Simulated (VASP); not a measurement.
Runs of VASP 6.6.1 on Rh. The structure is that of space group Fm-3m (No. 225), or close to it. The cells are those of the table. 

```csv
cell,gap on the mesh (eV),pressure (GPa)
"a = 2.641, b = 2.641, c = 2.573 Å, angles 60.9, 60.9, 58.3°, 1 atom",none,34.9
"a = 2.573 Å, angles 60.0°, 1 atom",none,(a)
"a = 2.776 Å, angles 60.0°, 1 atom",none,-15.5
"a = 2.640 Å, angles 60.0°, 1 atom",none,(b)
"a = 2.676, b = 2.676, c = 2.573 Å, angles 61.3, 61.3, 57.5°, 1 atom",none,25.7
```

Alike in all rows: task single point; level PBE; potentials or basis VASP PAW PBE potentials, release 64 (Rh_pv); no spin polarisation; k mesh 26 × 26 × 26; cutoff (eV) 520; smearing gaussian 0.15 eV.

Task: Estimate the missing entries.

Result: (a) 58.7; (b) 23.9.

Caveats: the cell stands under pressure (at least some runs); the stress differs along the axes, from 24 to 40 GPa (at least some runs); the cell stands under tension (at least some runs); the stress differs along the axes, from 10 to 33 GPa (at least some runs).

A k mesh can miss the band edges, and the runs leave out spin-orbit coupling on Rh.

A gap of «none» marks levels without a gap at the run's occupations.

Timing: 5 timed runs behind this (PBE single point) needed 1.8 to 6.3 min of wall time each (median 2.6 min), on one MPI rank of Intel Xeon 8259CL. Launch command: `mpirun -np 1 vasp_std > vasp.out`. The hosts were shared, so the times are rough.
